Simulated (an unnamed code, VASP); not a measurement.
**One calculation of SbMo2, two programs**

```
CELL_PARAMETERS angstrom
5.74395 0.00000 0.00000
0.00000 5.74395 0.00000
0.00000 0.00000 5.74395
ATOMIC_POSITIONS crystal
Sb 0.00000 0.00000 0.00000
Sb 0.50000 0.50000 0.50000
Mo 0.25000 0.25000 0.25000
Mo 0.25000 0.75000 0.75000
Mo 0.75000 0.75000 0.25000
Mo 0.75000 0.25000 0.75000
```

Alike in both runs: functional PBE; k mesh 4 × 4 × 4; occupations gaussian, width 0.1 eV; no spin polarisation.

The unnamed code relaxed the structure, and its values are those at the end. VASP's run is a single point on that final structure, the one shown.

|  | VASP | unnamed code |
| --- | --- | --- |
| version | VASP 6.6.1 | unnamed code |
| potentials or method | VASP PAW PBE potentials, release 64 (Sb, Mo_sv) | scalar-relativistic, plane waves, PAW |
| plane-wave cutoff (eV) | 500 | 420 |
| valence electrons in the cell | 66 | 86 |

```tsv
	VASP	unnamed code	unnamed code less VASP
gap on the k mesh at the Fermi level (eV)	none	none	-
pressure (GPa)	0.0	0.1	+0.13
```

A gap of «none» marks a metal or a gap that the smearing closes. VASP's potentials hold 66 valence electrons a cell and the unnamed code's 86, so a difference there can come from the potentials and not from the codes.

Spin-orbit coupling is off throughout.

How long it took:

- unnamed code: 49 s of wall time on 1 thread of an AMD EPYC 7R43 (Zen 3), started by `dft run input.yaml --threads 1 --pin off --max-ram 2560MiB --backend cpu --events-out ev --progress --plain --runs-dir out`.

Each time is that of a single run on a shared host, so it is rough. The unnamed code's time covers its whole relaxation, of 8 steps. The unnamed code was a development build.
